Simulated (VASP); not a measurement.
# NiPdO2 (R-3m) in VASP: notebook

Runs on NiPdO2. Level: LDA+U. Tasks: single point.

Program: VASP 6.6.1. These are calculated values, not measurements. Logs are shortened: lines on timing, memory, paths and dates and some standing lists are left out, and cuts for length are marked.

## 1. The cell of the first run

The structure is trigonal, space group R-3m (No. 166). Conventional cell: a = 3.272 Å, b = 3.272 Å, c = 18.530 Å, α = 90.00°, β = 90.00°, γ = 120.00°. Pd (site symmetry -3m) has 2 O at 1.98 Å within 2.6 Å. Ni (site symmetry -3m) has 6 O at 2.19 Å within 2.9 Å. Within 2.6 Å of O (site symmetry 3m) lie 1 Pd at 1.98 Å and 3 Ni at 2.19 Å.

## 2. Single point, LDA+U, collinear spin, ferromagnetic start

INCAR

```
ALGO = Normal ; EDIFF = 1E-7
ENCUT = 520 ; GGA = CA
ISIF = 2 ; ISMEAR = 0
ISPIN = 2 ; LASPH = True
LCHARG = False ; LDAU = True
LDAUJ = 0 0 0 ; LDAUL = 2 2 -1
LDAUPRINT = 1 ; LDAUTYPE = 2
LDAUU = 3 3 0 ; LMAXMIX = 4
LORBIT = 11 ; LREAL = False
LWAVE = False ; MAGMOM = 2 2 0 0
NBANDS = 28 ; NELM = 150
PREC = Accurate ; SIGMA = 0.05
```

KPOINTS

```
k-points
0
Gamma
  7 7 7
```

POSCAR

```
NiPdO2
1.0
    1.6359725900      0.9445292100      6.1767413800
   -1.6359725900      0.9445292100      6.1767413800
    0.0000000000     -1.8890584300      6.1767413800
Pd Ni O
1 1 2
Direct
    0.0000000000      0.0000000000      0.0000000000
    0.5000000000      0.5000000000      0.5000000000
    0.1066000000      0.1066000000      0.1066000000
    0.8934000000      0.8934000000      0.8934000000
```

Potentials or basis: VASP PAW LDA potentials, release 64 (Pd, Ni, O).

Started as:

```
> cat potpaw_LDA.64/Pd/POTCAR potpaw_LDA.64/Ni/POTCAR potpaw_LDA.64/O/POTCAR > POTCAR
> mpirun -np 1 vasp_std > vasp.out
```

OUTCAR:

```text
EDIFF = 1E-7
   ENCUT = 520
   GGA = CA
   ISIF = 2
   ISMEAR = 0
   ISPIN = 2
   LASPH = True
   LORBIT = 11
   LREAL = False
   NELM = 150
   PREC = Accurate

 ion  position               nearest neighbor table
   1  0.000  0.000  0.000-   3 1.98   4 1.98
   2  0.500  0.500  0.500-   3 2.19   4 2.19   3 2.19   3 2.19   4 2.19   4 2.19
   3  0.107  0.107  0.107-   1 1.98   2 2.19   2 2.19   2 2.19
   4  0.893  0.893  0.893-   1 1.98   2 2.19   2 2.19   2 2.19

  LATTYP: Found a trigonal (rhomboedric) cell.
 ALAT       =     6.4591544198
 COS(alpha) =     0.8716988038

  Lattice vectors:

 A1 = (   1.6359725900,   0.9445292100,   6.1767413800)
 A2 = (  -1.6359725900,   0.9445292100,   6.1767413800)
 A3 = (   0.0000000000,  -1.8890584300,   6.1767413800)

Analysis of symmetry for initial positions (statically):
=====================================================================
 Subroutine PRICEL returns:
 Original cell was already a primitive cell.

 Routine SETGRP: Setting up the symmetry group for a
 trigonal (rhombohedral) supercell.

 Subroutine GETGRP returns: Found 12 space group operations
 (whereof 12 operations were pure point group operations)
 out of a pool of 12 trial point group operations.

The static configuration has the point symmetry D_3d.

Analysis of symmetry for dynamics (positions and initial velocities):
=====================================================================
 Subroutine PRICEL returns:
 Original cell was already a primitive cell.

 Routine SETGRP: Setting up the symmetry group for a
 trigonal (rhombohedral) supercell.

 Subroutine GETGRP returns: Found 12 space group operations
 (whereof 12 operations were pure point group operations)
 out of a pool of 12 trial point group operations.

The dynamic configuration has the point symmetry D_3d.

Analysis of structural, dynamic, and magnetic symmetry:
=====================================================================
 Subroutine PRICEL returns:
 Original cell was already a primitive cell.

 Routine SETGRP: Setting up the symmetry group for a
 trigonal (rhombohedral) supercell.

 Subroutine GETGRP returns: Found 12 space group operations
 (whereof 12 operations were pure point group operations)
 out of a pool of 12 trial point group operations.

The overall configuration has the point symmetry D_3d.

 Subroutine INISYM returns: Found 12 space group operations
 (whereof 12 operations are pure point group operations),
 and found     1 'primitive' translations

----------------------------------------------------------------------------------------

                                     Primitive cell

  volume of cell :      57.2667

  direct lattice vectors                    reciprocal lattice vectors
     1.635972590  0.944529210  6.176741380     0.305628592  0.176454750  0.053965888
    -1.635972590  0.944529210  6.176741380    -0.305628592  0.176454750  0.053965888
     0.000000000 -1.889058430  6.176741380     0.000000000 -0.352909501  0.053965888

  length of vectors
     6.459154420  6.459154420  6.459154420     0.357011810  0.357011810  0.357011811

  position of ions in fractional coordinates (direct lattice)
     0.000000000  0.000000000  0.000000000
[... 141 lines left out ...]
 -0.0040 -0.0000 -0.0000  0.9609 -0.0000
  0.0000 -0.0040 -0.0000 -0.0000  0.9266

 occupancies and eigenvectors

  o =  0.5906  v =  0.0000  0.0000  0.0000  0.0000  0.0000  0.0000 -0.0000 -1.0000  0.0000 -0.0000      0.0000  0.0000  0.0000  0.0000  0.0000  0.0000  0.0000  0.0000  0.0000  0.0000
  o =  0.6320  v =  0.0000 -0.0000 -1.0000  0.0000 -0.0000  0.0000  0.0000  0.0000  0.0000  0.0000      0.0000  0.0000  0.0000  0.0000  0.0000  0.0000  0.0000  0.0000  0.0000  0.0000
  o =  0.8889  v =  0.0000 -0.9969  0.0000  0.0000 -0.0781  0.0000  0.0000  0.0000  0.0000  0.0000      0.0000  0.0000  0.0000  0.0000  0.0000  0.0000  0.0000  0.0000  0.0000  0.0000
  o =  0.8889  v = -0.0781  0.0000 -0.0000 -0.9969  0.0000  0.0000  0.0000  0.0000  0.0000  0.0000      0.0000  0.0000  0.0000  0.0000  0.0000  0.0000  0.0000  0.0000  0.0000  0.0000
  o =  0.9257  v =  0.0000  0.0781  0.0000 -0.0000 -0.9969  0.0000  0.0000  0.0000  0.0000  0.0000      0.0000  0.0000  0.0000  0.0000  0.0000  0.0000  0.0000  0.0000  0.0000  0.0000
  o =  0.9257  v = -0.9969  0.0000  0.0000  0.0781 -0.0000  0.0000  0.0000  0.0000  0.0000  0.0000      0.0000  0.0000  0.0000  0.0000  0.0000  0.0000  0.0000  0.0000  0.0000  0.0000
  o =  0.9261  v =  0.0000  0.0000  0.0000  0.0000  0.0000 -0.9933  0.0000 -0.0000 -0.1156  0.0000      0.0000  0.0000  0.0000  0.0000  0.0000  0.0000  0.0000  0.0000  0.0000  0.0000
  o =  0.9261  v =  0.0000  0.0000  0.0000  0.0000  0.0000  0.0000 -0.1156  0.0000 -0.0000 -0.9933      0.0000  0.0000  0.0000  0.0000  0.0000  0.0000  0.0000  0.0000  0.0000  0.0000
  o =  0.9614  v =  0.0000  0.0000  0.0000  0.0000  0.0000  0.0000  0.9933  0.0000 -0.0000 -0.1156      0.0000  0.0000  0.0000  0.0000  0.0000  0.0000  0.0000  0.0000  0.0000  0.0000
  o =  0.9614  v =  0.0000  0.0000  0.0000  0.0000  0.0000 -0.1156  0.0000  0.0000  0.9933 -0.0000      0.0000  0.0000  0.0000  0.0000  0.0000  0.0000  0.0000  0.0000  0.0000  0.0000

atom =   2  type =  2  l = 2

 onsite density matrix

spin component  1

  0.9540  0.0000 -0.0000  0.0134  0.0000
  0.0000  0.9483 -0.0000 -0.0000  0.0134
 -0.0000 -0.0000  0.9648  0.0000 -0.0000
  0.0134 -0.0000  0.0000  0.9483  0.0000
  0.0000  0.0134 -0.0000  0.0000  0.9540

spin component  2

  0.7154  0.0000  0.0000  0.3405  0.0000
  0.0000  0.4905 -0.0000  0.0000  0.3405
  0.0000 -0.0000  0.9580 -0.0000 -0.0000
  0.3405  0.0000 -0.0000  0.4905  0.0000
  0.0000  0.3405 -0.0000  0.0000  0.7154

 occupancies and eigenvectors

  o =  0.2444  v =  0.0000  0.0000  0.0000  0.0000  0.0000  0.0000 -0.8104  0.0000  0.0000  0.5858      0.0000  0.0000  0.0000  0.0000  0.0000  0.0000  0.0000  0.0000  0.0000  0.0000
  o =  0.2444  v =  0.0000  0.0000  0.0000  0.0000  0.0000 -0.5858  0.0000  0.0000  0.8104  0.0000      0.0000  0.0000  0.0000  0.0000  0.0000  0.0000  0.0000  0.0000  0.0000  0.0000
  o =  0.9374  v =  0.0000 -0.7779  0.0000 -0.0000  0.6284  0.0000  0.0000  0.0000  0.0000  0.0000      0.0000  0.0000  0.0000  0.0000  0.0000  0.0000  0.0000  0.0000  0.0000  0.0000
  o =  0.9374  v = -0.6284  0.0000 -0.0000  0.7779  0.0000  0.0000  0.0000  0.0000  0.0000  0.0000      0.0000  0.0000  0.0000  0.0000  0.0000  0.0000  0.0000  0.0000  0.0000  0.0000
  o =  0.9580  v =  0.0000  0.0000  0.0000  0.0000  0.0000  0.0000 -0.0000 -1.0000  0.0000 -0.0000      0.0000  0.0000  0.0000  0.0000  0.0000  0.0000  0.0000  0.0000  0.0000  0.0000
  o =  0.9615  v =  0.0000  0.0000  0.0000  0.0000  0.0000  0.0000  0.5858 -0.0000  0.0000  0.8104      0.0000  0.0000  0.0000  0.0000  0.0000  0.0000  0.0000  0.0000  0.0000  0.0000
  o =  0.9615  v =  0.0000  0.0000  0.0000  0.0000  0.0000 -0.8104  0.0000 -0.0000 -0.5858 -0.0000      0.0000  0.0000  0.0000  0.0000  0.0000  0.0000  0.0000  0.0000  0.0000  0.0000
  o =  0.9648  v =  0.0000 -0.0001 -1.0000 -0.0000 -0.0001  0.0000  0.0000  0.0000  0.0000  0.0000      0.0000  0.0000  0.0000  0.0000  0.0000  0.0000  0.0000  0.0000  0.0000  0.0000
  o =  0.9648  v =  0.0000  0.6284 -0.0002 -0.0000  0.7779  0.0000  0.0000  0.0000  0.0000  0.0000      0.0000  0.0000  0.0000  0.0000  0.0000  0.0000  0.0000  0.0000  0.0000  0.0000
  o =  0.9648  v = -0.7779  0.0000  0.0000 -0.6284 -0.0000  0.0000  0.0000  0.0000  0.0000  0.0000      0.0000  0.0000  0.0000  0.0000  0.0000  0.0000  0.0000  0.0000  0.0000  0.0000

 number of electron      32.0000007 magnetization       1.2245749

 Free energy of the ion-electron system (eV)
  ---------------------------------------------------
  ext. energy  EPLUGINS =         0.00000000
  ---------------------------------------------------
  free energy    TOTEN  =       -21.83953753 eV

  energy without entropy =      -21.83777978  energy(sigma->0) =      -21.83865865

 E-fermi :   2.7643     XC(G=0): -11.0490

 val. band max:        2.7517025042   @ k =  -0.4286   0.2857  -0.0000
 cond. band min:       2.7833123036   @ k =  -0.2857   0.2857   0.1429
 fundamental gap:      0.0316097993
 Fermi energy:         2.7643119547

 spin component 1

 k-point     1 :       0.0000    0.0000    0.0000
  band No.  band energies     occupation
      1     -14.6164      1.00000
      2     -13.6219      1.00000
      3      -3.3406      1.00000
      4      -1.8610      1.00000
      5      -1.8610      1.00000
      6      -0.5073      1.00000
[... 1481 lines left out ...]
     27      18.3536      0.00000
     28      21.5214      0.00000

 [... further k-points ...]

------------------------ aborting loop because EDIFF is reached ----------------------------------------

  FORCE on cell =-STRESS in cart. coord.  units (eV):
  Direction    XX          YY          ZZ          XY          YZ          ZX
  --------------------------------------------------------------------------------------
  -------------------------------------------------------------------------------------
  Total      -10.1940397    -10.1940396    -12.1561376      0.0000000      0.0000000      0.0000000
  in kB     -285.2034773   -285.2034762   -340.0980215      0.0000000      0.0000002      0.0000000
  external PRESSURE =    -303.5016583 kB  Pullay stress =       0.0000000 kB

 VOLUME and BASIS-vectors are now :
 -----------------------------------------------------------------------------
  energy-cutoff  :      520.00
  volume of cell :       57.27
      direct lattice vectors                 reciprocal lattice vectors
     1.635972590  0.944529210  6.176741380     0.305628592  0.176454750  0.053965888
    -1.635972590  0.944529210  6.176741380    -0.305628592  0.176454750  0.053965888
     0.000000000 -1.889058430  6.176741380     0.000000000 -0.352909501  0.053965888

 POSITION                                       TOTAL-FORCE (eV/Angst)
 -----------------------------------------------------------------------------------
      0.00000      0.00000      0.00000        -0.000000     -0.000000      0.000000
      0.00000     -0.00000      9.26511         0.000000      0.000000      0.000000
      0.00000     -0.00000      1.97532        -0.000000     -0.000000      0.674453
      0.00000     -0.00000     16.55490        -0.000000      0.000000     -0.674453
 -----------------------------------------------------------------------------------
    total drift:                               -0.000000      0.000000     -0.000000

  FREE ENERGIE OF THE ION-ELECTRON SYSTEM (eV)
  ---------------------------------------------------
  free  energy   TOTEN  =       -21.8395375257 eV

  energy  without entropy=      -21.8377797801  energy(sigma->0) =      -21.83865865

 total charge

# of ion       s       p       d       tot
------------------------------------------
    1        0.356   0.381   8.583   9.320
    2        0.300   0.306   8.120   8.726
    3        1.554   3.277   0.000   4.831
    4        1.554   3.277   0.000   4.831
--------------------------------------------------
tot          3.763   7.240  16.703  27.707

 magnetization (x)

# of ion       s       p       d       tot
------------------------------------------
    1       -0.001   0.007  -0.104  -0.098
    2        0.007   0.005   1.400   1.412
    3        0.008  -0.048   0.000  -0.039
    4        0.008  -0.048   0.000  -0.039
--------------------------------------------------
tot          0.023  -0.084   1.296   1.235
```

Wall time 8.5 min (1 thread of Intel Xeon 8481C, shared host); peak memory 0.35 GiB.

Results:

| Quantity | Value |
| --- | --- |
| Free energy | -21.8395 eV |
| Pressure | -30.4 GPa |
| Largest force | 0.674 eV/Å |
| Net moment | 1.22 μB per cell |
| Site moments | Pd -0.10; Ni +1.41; O -0.04 μB |
| Valence electrons inside the program's atomic spheres | Pd 9.32; Ni 8.73; O 4.83 |

Forces on the atoms (eV/Å):
```
Pd   0.000  0.000  0.000
Ni   0.000  0.000  0.000
O    0.000  0.000  0.674
O    0.000  0.000 -0.674
```

Eigenvalues of the final occupation matrices:
```csv
site,spin,trace,eigenvalues
site 1 d,1,4.26,0.63 0.89 0.89 0.93 0.93
site 1 d,2,4.37,0.59 0.93 0.93 0.96 0.96
site 2 d,1,4.77,0.94 0.94 0.96 0.96 0.96
site 2 d,2,3.37,0.24 0.24 0.96 0.96 0.96
```

Caveat: the stress differs along the axes, from -34 to -29 GPa; a cell with one magnetic atom can't hold antiferromagnetic order, which such compounds often take.

## 3. Single point, LDA+U, collinear spin, zero start

INCAR

```
SYSTEM = NiPdO2
  PREC = Accurate
  ENCUT = 520
  EDIFF = 1E-7
  ISMEAR = 0
  SIGMA = 0.05
  LREAL = .FALSE.
  LASPH = .TRUE.
  NELM = 150
  ALGO = Normal
  ISIF = 2
  LWAVE = .FALSE.
  LCHARG = .FALSE.
  ISPIN = 2
  MAGMOM = 0 0 0 0
  LORBIT = 11
  NUPDOWN = 0.0
  LMAXMIX = 4
  LDAU = .TRUE.
  LDAUTYPE = 2
  LDAUL = 2 2 -1
  LDAUU = 3 3 0
  LDAUJ = 0 0 0
  LDAUPRINT = 1
  GGA = CA
  NBANDS = 28
```

KPOINTS

```
regular mesh
0
G
  7 7 7
  0 0 0
```

POSCAR is that of step 2.

Potentials or basis: VASP PAW LDA potentials, release 64 (Pd, Ni, O).

Started as:

```
> cat potpaw_LDA.64/Pd/POTCAR potpaw_LDA.64/Ni/POTCAR potpaw_LDA.64/O/POTCAR > POTCAR
> mpirun -np 1 vasp_std > vasp.out
```

Wall time 8.9 min (1 thread of Intel Xeon 8481C, shared host); peak memory 0.35 GiB.

It converged, with:

| Property | Result |
| --- | --- |
| Free energy | -21.3170 eV |
| Pressure | -32.5 GPa |
| Largest force | 1.349 eV/Å |
| Net moment | 0.00 μB per cell |
| Valence electrons inside the program's atomic spheres | Pd 9.36; Ni 8.79; O 4.80 |

Forces in eV/Å, atoms in the order of the input:
```
Pd   0.000  0.000  0.000
Ni   0.000  0.000  0.000
O    0.000  0.000  1.349
O    0.000  0.000 -1.349
```

Stress tensor (GPa, compression positive):
```
-31.98   0.00   0.00
  0.00 -31.98   0.00
  0.00   0.00 -33.45
```

Eigenvalues of the final occupation matrices:
```tsv
site	spin	trace	eigenvalues
site 1 d	1	4.34	0.65 0.92 0.92 0.93 0.93
site 1 d	2	4.34	0.65 0.92 0.92 0.93 0.93
site 2 d	1	4.12	0.62 0.62 0.96 0.96 0.96
site 2 d	2	4.12	0.62 0.62 0.96 0.96 0.96
```

Caveat: the cell stands under tension; the total moment is fixed, so each spin has its own Fermi level; forces of over 1 eV/Å act on the atoms, so gaps and moduli don't describe the material at rest.
